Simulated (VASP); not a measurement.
# Lu in VASP: a series of runs

Runs on Lu. Level: PBE. Tasks: single point.

Everything below comes from runs of VASP 6.6.1. Logs are shortened: lines on timing, memory, paths and dates and some standing lists are left out, and cuts for length are marked.

**1. The cell of the first run**

The cell holds a slab with vacuum, 6 atoms: a = 3.506 Å, b = 5.475 Å, c = 23.086 Å, α = 90.00°, β = 90.00°, γ = 90.00°.

**2. Single point, PBE**

Contents of INCAR:

```
  ALGO = Normal
  DIPOL = 0.5 0.5 0.500
  EDIFF = 1E-6
  ENCUT = 520
  GGA = PE
  IDIPOL = 3
  ISIF = 2
  ISMEAR = -1
  KPAR = 4
  LASPH = T
  LCHARG = F
  LDIPOL = T
  LREAL = F
  LWAVE = F
  NBANDS = 84
  NELM = 60
  PREC = Accurate
  SIGMA = 0.08
```

Contents of KPOINTS:

```
k-points
0
Gamma
  12 8 1
```

Contents of POSCAR:

```
Lu
1.0
    3.5064735808      0.0000000000      0.0000000000
    0.0000000000      5.4754310495      0.0000000000
    0.0000000000      0.0000000000     23.0856000000
Lu
6
Direct
    0.7500000000      0.7500000000      0.3465358895
    0.2500000000      0.2500000000      0.3903827785
    0.2500000000      0.7500000000      0.4780765555
    0.7500000000      0.2500000000      0.5219234445
    0.7500000000      0.7500000000      0.6096172215
    0.2500000000      0.2500000000      0.6534641105
```

Potentials or basis: VASP PAW PBE potentials, release 64 (Lu).

Started as:

```bash
$ cat potpaw_PBE.64/Lu/POTCAR > POTCAR
$ mpirun -np 4 vasp_std > vasp.out
```

OUTCAR:

```text
EDIFF = 1E-6
   ENCUT = 520
   GGA = PE
   ISIF = 2
   ISMEAR = -1
   LASPH = T
   LREAL = F
   NELM = 60
   PREC = Accurate

 ion  position               nearest neighbor table
   1  0.750  0.750  0.347-   2 3.40   2 3.40   2 3.40   2 3.40   3 3.51   3 3.51
   2  0.250  0.250  0.390-   3 3.40   3 3.40   1 3.40   1 3.40   1 3.40   1 3.40   4 3.51   4 3.51

   3  0.250  0.750  0.478-   2 3.40   2 3.40   4 3.40   4 3.40   4 3.40   4 3.40   5 3.51   5 3.51
                             1 3.51   1 3.51
   4  0.750  0.250  0.522-   5 3.40   5 3.40   3 3.40   3 3.40   3 3.40   3 3.40   2 3.51   2 3.51
                             6 3.51   6 3.51
   5  0.750  0.750  0.610-   4 3.40   4 3.40   6 3.40   6 3.40   6 3.40   6 3.40   3 3.51   3 3.51

   6  0.250  0.250  0.653-   5 3.40   5 3.40   5 3.40   5 3.40   4 3.51   4 3.51

  LATTYP: Found a simple orthorhombic cell.
 ALAT       =     3.5064735808
 B/A-ratio  =     1.5615206912
 C/A-ratio  =     6.5837085231

  Lattice vectors:

 A1 = (   3.5064735808,   0.0000000000,   0.0000000000)
 A2 = (   0.0000000000,   5.4754310495,   0.0000000000)
 A3 = (   0.0000000000,   0.0000000000,  23.0856000000)

Analysis of symmetry for initial positions (statically):
=====================================================================
 Subroutine PRICEL returns:
 Original cell was already a primitive cell.

 Routine SETGRP: Setting up the symmetry group for a
 simple orthorhombic supercell.

 Subroutine GETGRP returns: Found  8 space group operations
 (whereof  2 operations were pure point group operations)
 out of a pool of  8 trial point group operations.

The static configuration has the point symmetry S_2 .
 The point group associated with its full space group is D_2h.

Analysis of symmetry for dynamics (positions and initial velocities):
=====================================================================
 Subroutine PRICEL returns:
 Original cell was already a primitive cell.

 Routine SETGRP: Setting up the symmetry group for a
 simple orthorhombic supercell.

 Subroutine GETGRP returns: Found  8 space group operations
 (whereof  2 operations were pure point group operations)
 out of a pool of  8 trial point group operations.

The dynamic configuration has the point symmetry S_2 .
 The point group associated with its full space group is D_2h.

 Subroutine INISYM returns: Found  8 space group operations
 (whereof  2 operations are pure point group operations),
 and found     1 'primitive' translations

----------------------------------------------------------------------------------------

                                     Primitive cell

  volume of cell :     443.2309

  direct lattice vectors                    reciprocal lattice vectors
     3.506473581  0.000000000  0.000000000     0.285186806  0.000000000  0.000000000
     0.000000000  5.475431050  0.000000000     0.000000000  0.182634023  0.000000000
     0.000000000  0.000000000 23.085600000     0.000000000  0.000000000  0.043317046

  length of vectors
     3.506473581  5.475431050 23.085600000     0.285186806  0.182634023  0.043317046

  position of ions in fractional coordinates (direct lattice)
     0.750000000  0.750000000  0.346535889
     0.250000000  0.250000000  0.390382778
     0.250000000  0.750000000  0.478076556
     0.750000000  0.250000000  0.521923444
     0.750000000  0.750000000  0.609617222
     0.250000000  0.250000000  0.653464111

  ion indices of the primitive-cell ions
   primitive index   ion index
                 1           1
                 2           2
                 3           3
                 4           4
                 5           5
                 6           6

----------------------------------------------------------------------------------------

 KPOINTS: k-points

Automatic generation of k-mesh.
 Grid dimensions read from file:
 generate k-points for:   12    8    1

 Generating k-lattice:

  Cartesian coordinates                     Fractional coordinates (reciprocal lattice)
     0.023765567  0.000000000  0.000000000     0.083333333  0.000000000  0.000000000
     0.000000000  0.022829253  0.000000000     0.000000000  0.125000000  0.000000000
     0.000000000  0.000000000  0.043317046     0.000000000  0.000000000  1.000000000

  Length of vectors
     0.023765567  0.022829253  0.043317046

  Shift w.r.t. Gamma in fractional coordinates (k-lattice)
     0.000000000  0.000000000  0.000000000

 Subroutine IBZKPT returns following result:
 ===========================================

 Found     35 irreducible k-points:

 Following reciprocal coordinates:
            Coordinates               Weight
  0.000000  0.000000  0.000000      1.000000
  0.083333  0.000000  0.000000      2.000000
  0.166667  0.000000  0.000000      2.000000
  0.250000  0.000000  0.000000      2.000000
  0.333333  0.000000  0.000000      2.000000
  0.416667  0.000000  0.000000      2.000000
[... 16 lines left out ...]
  0.083333  0.375000  0.000000      4.000000
  0.166667  0.375000  0.000000      4.000000
 [... further k-points ...]
   k-points           NKPTS =     35   k-points in BZ     NKDIM =     35   number of bands    NBANDS=     84
   number of dos      NEDOS =    301   number of ions     NIONS =      6
   total plane-waves  NPLWV = 211680
   dimension x,y,z NGX =    28 NGY =   42 NGZ =  180
   dimension x,y,z NGXF=    56 NGYF=   84 NGZF=  360
   ions per type =               6
   NGX,Y,Z   is equivalent  to a cutoff of  13.28, 12.75, 12.96 a.u.
   NGXF,Y,Z  is equivalent  to a cutoff of  26.55, 25.50, 25.92 a.u.
 SYSTEM =  unknown system
   PREC   = accura    normal or accurate (medium, high low for compatibility)
   ISTART =      0    job   : 0-new  1-cont  2-samecut
   ICHARG =      2    charge: 1-file 2-atom 10-const
   ISPIN  =      1    spin polarized calculation?
   LNONCOLLINEAR =      F non collinear calculations
   LSORBIT =      F    spin-orbit coupling
   LASPH  =      T    aspherical Exc in radial PAW
   ENCUT  =  520.0 eV  38.22 Ry    6.18 a.u.   6.52 10.18 42.92*2*pi/ulx,y,z
   NELM   =     60;   NELMIN=  2; NELMDL= -5     # of ELM steps
   EDIFF  = 0.1E-05   stopping-criterion for ELM
   LREAL  =      F    real-space projection
   EDIFFG = 0.1E-04   stopping-criterion for IOM
   NSW    =      0    number of steps for IOM
   IBRION =     -1    ionic relax: 0-MD 1-quasi-New 2-CG
   NFREE  =      0    steps in history (QN), initial steepest desc. (CG)
   ISIF   =      2    stress and relaxation
   ISYM   =      2    0-nonsym 1-usesym 2-fastsym
   POTIM  = 0.5000    time-step for ionic-motion
   TEBEG  =    0.0;   TEEND  =   0.0 temperature during run
   PSTRESS=    0.0 pullay stress
   NELECT =     150.0000    total number of electrons
   NUPDOWN=      -1.0000    fix difference up-down
   EMIN   =  10.00;   EMAX   =-10.00  energy-range for DOS
   EFERMI =   0.00;   METHOD = LEGACY
   ISMEAR =    -1;   SIGMA  =   0.08  broadening in eV -4-tet -1-fermi 0-gaus
   EFERMI_NEDOS =   21; number of points for ismear=-14 and -15
   IALGO  =     38    algorithm
   IMIX   =      4    mixing-type and parameters
     AMIX     =   0.40;   BMIX     =  1.00
     AMIX_MAG =   1.60;   BMIX_MAG =  1.00
  volume/ion in A,a.u.               =      73.87       498.51
  Fermi-wavevector in a.u.,A,eV,Ry     =   1.140850  2.155894 17.708511  1.301539
  Thomas-Fermi vector in A             =   2.277551
   LORBIT       =      0    0 simple, 1 ext, 2 COOP (PROOUT), +10 PAW based schemes
   GGA     = PE    functional components
   LHFCALC =     F    Hartree Fock is set to
   AEXX    =    0.0000 exact exchange contribution
   IVDW    =     0    specifies the selected vdW correction
   LEPSILON=     F    determine dielectric tensor
   LRPA    =     F    only Hartree local field effects (RPA)
 non-spin polarized calculation
  energy-cutoff  :      520.00
  volume of cell :      443.23
 maximum number of plane-waves:     12008
 NGX is ok and might be reduce to    28

 dipolmoment           0.000000      0.000000      0.000000 electrons x Angstroem

 number of electron     149.9999944 magnetization

 dipolmoment           0.000000      0.000000     -0.000000 electrons x Angstroem

 Free energy of the ion-electron system (eV)
  ---------------------------------------------------
  ext. energy  EPLUGINS =         0.00000000
  ---------------------------------------------------
  free energy    TOTEN  =       -24.57345853 eV

  energy without entropy =      -24.33899006  energy(sigma->0) =      -24.45622430

 E-fermi :  -1.0753     XC(G=0):  -5.0877

 val. band max:       -1.0788671565   @ k =   0.4167   0.1250   0.0000
 cond. band min:      -1.0612682848   @ k =   0.2500   0.0000   0.0000
 fundamental gap:      0.0175988716
 Fermi energy:        -1.0753246422

 k-point     1 :       0.0000    0.0000    0.0000
  band No.  band energies     occupation
      1     -57.9805      2.00000
      2     -57.9805      2.00000
      3     -57.4946      2.00000
      4     -57.4943      2.00000
      5     -57.1958      2.00000
      6     -57.1724      2.00000
[... 76 lines left out ...]
     83       0.8517      0.00000
     84       1.1288      0.00000

 k-point     2 :       0.0833    0.0000    0.0000
  band No.  band energies     occupation
      1     -57.9799      2.00000
      2     -57.9799      2.00000
      3     -57.4941      2.00000
      4     -57.4938      2.00000
      5     -57.1949      2.00000
      6     -57.1723      2.00000
[... 1903 lines left out ...]
     83       0.4926      0.00000
     84       0.5073      0.00000

 k-point    24 :       0.1667    0.3750    0.0000
  band No.  band energies     occupation
      1     -57.9783      2.00000
      2     -57.9783      2.00000
      3     -57.4927      2.00000
      4     -57.4926      2.00000
      5     -57.1861      2.00000
      6     -57.1784      2.00000
[... 76 lines left out ...]
     83       0.3171      0.00000
     84       0.4187      0.00000

 [... further k-points ...]

------------------------ aborting loop because EDIFF is reached ----------------------------------------

 vacuum level on the upper side and lower side of the slab       (xc-potential included)        -0.151        -0.151

  FORCE on cell =-STRESS in cart. coord.  units (eV):
  Direction    XX          YY          ZZ          XY          YZ          ZX
  --------------------------------------------------------------------------------------
  -------------------------------------------------------------------------------------
  Total       -1.0040327     -1.8998252     -2.6214519      0.0000000      0.0000000      0.0000000
  in kB       -3.6293460     -6.8674288     -9.4759427      0.0000000      0.0000000      0.0000000
  external PRESSURE =      -6.6575725 kB  Pullay stress =       0.0000000 kB

 VOLUME and BASIS-vectors are now :
 -----------------------------------------------------------------------------
  energy-cutoff  :      520.00
  volume of cell :      443.23
      direct lattice vectors                 reciprocal lattice vectors
     3.506473581  0.000000000  0.000000000     0.285186806  0.000000000  0.000000000
     0.000000000  5.475431050  0.000000000     0.000000000  0.182634023  0.000000000
     0.000000000  0.000000000 23.085600000     0.000000000  0.000000000  0.043317046

 POSITION                                       TOTAL-FORCE (eV/Angst)
 -----------------------------------------------------------------------------------
      2.62986      4.10657      7.99999        -0.000000      0.000000      0.189421
      0.87662      1.36886      9.01222         0.000000      0.000000      0.296486
      0.87662      4.10657     11.03668        -0.000000     -0.000000     -0.284670
      2.62986      1.36886     12.04892        -0.000000      0.000000      0.284670
      2.62986      4.10657     14.07338        -0.000000      0.000000     -0.296486
      0.87662      1.36886     15.08561        -0.000000     -0.000000     -0.189421
 -----------------------------------------------------------------------------------
    total drift:                                0.000000     -0.000000     -0.000000

  FREE ENERGIE OF THE ION-ELECTRON SYSTEM (eV)
  ---------------------------------------------------
  free  energy   TOTEN  =       -24.5734585328 eV

  energy  without entropy=      -24.3389900603  energy(sigma->0) =      -24.45622430

 vacuum level on the upper side and lower side of the slab         2.238         2.238
```

It took 8.7 min on 4 MPI ranks of Intel Xeon 6975P-C (Granite Rapids), shared host; peak memory 1.1 GiB.

What came out:

```yaml
Free_energy: -24.5735 eV
Largest_force: 0.296 eV/Å
Band_gap_on_the_k_mesh: zero (bands 75 and 76 overlap by 0.85 eV)
```

Forces on the atoms (eV/Å):
```
Lu   0.000  0.000  0.189
Lu   0.000  0.000  0.296
Lu   0.000  0.000 -0.285
Lu   0.000  0.000  0.285
Lu   0.000  0.000 -0.296
Lu   0.000  0.000 -0.189
```

Levels at points of the mesh, in eV from the Fermi level:
```
           k point  band 73  band 74  band 75  band 76  band 77  band 78
(0.00, 0.00, 0.00)    -0.58    -0.30    -0.03     0.07     0.72     1.01
(0.50, 0.00, 0.00)    -0.67    -0.67    -0.46    -0.46    -0.03    -0.03
(0.00, 0.50, 0.00)    -0.20    -0.20     0.35     0.35     0.97     0.97
(0.50, 0.50, 0.00)    -0.01    -0.01     0.16     0.16     0.51     0.51
```

Caveat: spin-orbit coupling is left out, which moves the levels of the heavy elements.

**3. Single point, PBE**

Contents of INCAR:

```
PREC = Accurate
ENCUT = 520
EDIFF = 1E-6
ISMEAR = -1
SIGMA = 0.08
LREAL = F
LASPH = T
NELM = 80
ALGO = Normal
ISIF = 2
LWAVE = F
LCHARG = T
LDIPOL = T
IDIPOL = 3
DIPOL = 0.5 0.5 0.500
GGA = PE
LVHAR = T
LVACPOTAV = T
NBANDS = 84
KPAR = 4
```

Contents of KPOINTS:

```
regular mesh
0
Gamma
  12 8 1
```

Contents of POSCAR:

```
Lu
1.0
    3.5064735808      0.0000000000      0.0000000000
    0.0000000000      5.4754310495      0.0000000000
    0.0000000000      0.0000000000     23.0856000000
Lu
6
Direct
    0.7500000000      0.7500000000      0.3503255038
    0.2500000000      0.2500000000      0.3958114471
    0.2500000000      0.7500000000      0.4763080139
    0.7500000000      0.2500000000      0.5236919858
    0.7500000000      0.7500000000      0.6041885513
    0.2500000000      0.2500000000      0.6496744982
```

Potentials or basis: VASP PAW PBE potentials, release 64 (Lu).

Started as:

```bash
$ cat potpaw_PBE.64/Lu/POTCAR > POTCAR
$ mpirun -np 4 vasp_std > vasp.out
```

Wall time 8.7 min (4 MPI ranks of Intel Xeon 6975P-C (Granite Rapids), shared host); peak memory 1.1 GiB.

The run converged. Its results:

| Quantity | Value |
| --- | --- |
| Free energy | -24.6406 eV |
| Largest force | 0.012 eV/Å |
| Band gap on the k mesh | zero (bands 75 and 76 overlap by 0.91 eV) |

Forces on the atoms (eV/Å):
```
Lu   0.000  0.000 -0.012
Lu   0.000  0.000 -0.003
Lu   0.000  0.000 -0.003
Lu   0.000  0.000  0.003
Lu   0.000  0.000  0.003
Lu   0.000  0.000  0.012
```

Levels at points of the mesh, in eV from the Fermi level:
```
           k point  band 72  band 73  band 74  band 75  band 76  band 77  band 78  band 79
(0.00, 0.00, 0.00)    -1.20    -0.53    -0.21     0.02     0.07     0.79     0.98     1.25
(0.50, 0.00, 0.00)    -0.91    -0.68    -0.68    -0.42    -0.42    -0.03    -0.03     0.42
(0.00, 0.50, 0.00)    -2.28    -0.20    -0.20     0.45     0.45     0.99     0.99     1.02
(0.50, 0.50, 0.00)    -1.51    -0.01    -0.01     0.12     0.12     0.50     0.50     0.75
```

Caveat: spin-orbit coupling is left out, which moves the levels of the heavy elements.
